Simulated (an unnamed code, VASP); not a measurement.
**Two plane-wave programs on Bi6O**

The input INCAR:

```
SYSTEM = Bi6O
PREC = Accurate
ENCUT = 600
EDIFF = 1E-6
ISMEAR = 0
SIGMA = 0.1
LREAL = .FALSE.
LASPH = .TRUE.
NELM = 100
ALGO = Fast
ISIF = 3
LWAVE = .FALSE.
LCHARG = .FALSE.
GGA = PE
IBRION = 2
NSW = 100
EDIFFG = -0.01
```

KPOINTS

```
Automatic mesh
0
G
  6 6 6
  0 0 0
```

Contents of POSCAR:

```
Bi6O
1.0
    3.1997034146      1.8473496277      5.9342116657
   -3.1997034146      1.8473496277      5.9342116657
    0.0000000000     -3.6946992555      5.9342116657
Bi O
6 1
Direct
    0.6686378883      0.0935479282      0.5175542708
    0.0935479282      0.5175542708      0.6686378883
    0.5175542708      0.6686378883      0.0935479282
    0.5762454445      0.2689381056      0.9206005140
    0.9206005140      0.5762454445      0.2689381056
    0.2689381056      0.9206005140      0.5762454445
    0.9548371646      0.9548371646      0.9548371646
```

Input for the unnamed code:

```yaml
crystal:
  lattice:
    - [3.1997034146, 1.8473496277, 5.9342116657]
    - [-3.1997034146, 1.8473496277, 5.9342116657]
    - [0.0, -3.6946992555, 5.9342116657]
  atoms:
    - { symbol: Bi, position: [0.6686378883, 0.0935479282, 0.5175542708] }
    - { symbol: Bi, position: [0.0935479282, 0.5175542708, 0.6686378883] }
    - { symbol: Bi, position: [0.5175542708, 0.6686378883, 0.0935479282] }
    - { symbol: Bi, position: [0.5762454445, 0.2689381056, 0.920600514] }
    - { symbol: Bi, position: [0.920600514, 0.5762454445, 0.2689381056] }
    - { symbol: Bi, position: [0.2689381056, 0.920600514, 0.5762454445] }
    - { symbol: O, position: [0.9548371646, 0.9548371646, 0.9548371646] }
basis:
  ecutwfc: 420
kpoints:
  mp_grid: { grid: [6, 6, 6] }
hamiltonian:
  xc: pbe
scf:
  occupations: { method: gaussian, width: 0.1 }
output:
  forces: true
  stress: true
  eigenvalues: true
  write_density: true
  write_potential: true
  elf: true
  volumetric_format: npy
relax:
  adjacent_minimum: "off"
  f_tol: 0.01
  max_steps: 80
  cell: { stress_tol: 0.05 }
```

Change from the starting cell: the structure that the rattled cell fell into.

Alike in both runs: task relaxation of cell and atoms; functional PBE; k mesh 6 × 6 × 6; occupations gaussian, width 0.1 eV; no spin polarisation.

|  | VASP | unnamed code |
| --- | --- | --- |
| version | VASP 6.6.1 | unnamed code |
| potentials or method | VASP PAW PBE potentials, release 64 (Bi_d, O) | scalar-relativistic, plane waves, PAW |
| plane-wave cutoff (eV) | 600 | 420 |
| valence electrons in the cell | 96 | 96 |

```csv
,VASP,unnamed code,unnamed code less VASP
"gap on the k mesh at the Fermi level, each at its own relaxed structure (eV)",none,none,-
relaxed volume (Å³/atom),30.08,30.10,+0.020
relaxed length of the cell vector where the two differ most in proportion (Å),6.996,6.999,+0.0039
```

A gap of «none» marks a metal or a gap that the smearing closes.

Neither program's run includes spin-orbit coupling.

Run times:

|  | unnamed code | VASP |
| --- | --- | --- |
| wall time | 122 s | not given |
| run on | 1 thread | 1 core |
| processor | Intel Xeon Platinum 8488C (Sapphire Rapids) | virtual AMD Turin |
| launch command | `dft run input.yaml --threads 1 --pin off --max-ram 2560MiB --backend cpu --events-out ev --progress --plain --runs-dir out` | `mpirun -np 1 vasp_std > vasp.out` |

Each run was timed once on a host shared with other jobs, which can slow it. The unnamed code's time covers its whole relaxation, of 4 steps. The unnamed code was a development build. These times show the scale of the cost.
